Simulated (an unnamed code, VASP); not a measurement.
MoSe: VASP beside the unnamed code

File INCAR:

```
SYSTEM = MoSe
  PREC = Accurate
  ENCUT = 500
  EDIFF = 1E-6
  ISMEAR = 0
  SIGMA = 0.1
  LREAL = .False.
  LASPH = .True.
  NELM = 300
  ALGO = All
  ISIF = 2
  LWAVE = .False.
  LCHARG = .False.
  ISPIN = 2
  MAGMOM = 2 0
  LORBIT = 11
  LMAXMIX = 4
  LDAU = .True.
  LDAUTYPE = 2
  LDAUL = 2 -1
  LDAUU = 4.38 0
  LDAUJ = 0 0
  LDAUPRINT = 1
  GGA = PE
  NBANDS = 21
  GGA_COMPAT = .False.
  ISEARCH = 1
  KPAR = 4
```

File KPOINTS:

```
Automatic mesh
0
Gamma
  12 12 12
  0 0 0
```

Contents of POSCAR:

```
MoSe
1.0
    3.4855948566      0.0000000000      0.0000000000
    0.0000000000      3.4855948566      0.0000000000
    0.0000000000      0.0000000000      3.4855948566
Mo Se
1 1
Direct
    0.0000000000      0.0000000000      0.0000000000
    0.5000000000      0.5000000000      0.5000000000
```

Input for the unnamed code:

```yaml
crystal:
  lattice:
    - [3.4855948566, 0.0, 0.0]
    - [0.0, 3.4855948566, 0.0]
    - [0.0, 0.0, 3.4855948566]
  atoms:
    - { symbol: Mo, position: [0.0, 0.0, 0.0], spin: 2.0 }
    - { symbol: Se, position: [0.5, 0.5, 0.5] }
basis:
  ecutwfc: 420
kpoints:
  mp_grid: { grid: [12, 12, 12] }
hamiltonian:
  xc: pbe
  hubbard: { sites: [{ species: Mo, l: d, u_eff: 4.38 }] }
scf:
  occupations: { method: gaussian, width: 0.1 }
output:
  forces: true
  stress: true
  eigenvalues: true
  populations: true
magnetization:
  spin_polarized: true
```

Alike in both runs: task single point; functional PBE; k mesh 12 × 12 × 12; occupations gaussian, width 0.1 eV; collinear spin; Hubbard terms Mo d U = 4.38 eV.

|  | VASP | unnamed code |
| --- | --- | --- |
| version | VASP 6.6.1 | unnamed code |
| potentials or method | VASP PAW PBE potentials, release 64 (Mo_sv, Se) | scalar-relativistic, plane waves, PAW |
| plane-wave cutoff (eV) | 500 | 420 |
| valence electrons in the cell | 20 | 30 |

```csv
,VASP,unnamed code,unnamed code less VASP
gap on the k mesh at the Fermi level (eV),none,none,-
pressure (GPa),0.2,3.0,+2.78
net moment per atom (μB),1.99,2.00,+0.010
size of the moment on the site where the two differ most (μB),0.24,0.37,+0.130
```

Site moments also hang on the region over which each program counts them. The programs project onto different local orbitals, so the same U acts differently, and such runs can settle in different states. A gap of «none» marks a metal or a gap that the smearing closes. VASP's potentials hold 20 valence electrons a cell and the unnamed code's 30, so a difference there can come from the potentials and not from the codes. The unnamed code's warnings: filled band counts differ across k points.

Run times:

|  | VASP | unnamed code |
| --- | --- | --- |
| wall time | not given | 15 s |
| run on | 4 cores (one MPI rank each) | 1 thread |
| processor | Intel Xeon 6975P-C (Granite Rapids) | Arm Neoverse V1 |
| launch command | `mpirun -np 4 vasp_std > vasp.out` | `dft run input.yaml --threads 1 --pin off --max-ram 2560MiB --backend cpu --events-out ev --progress --plain --runs-dir out` |

Each run was timed once on a host shared with other jobs, which can slow it. A time includes anything else that the run computed. The unnamed code was a development build.
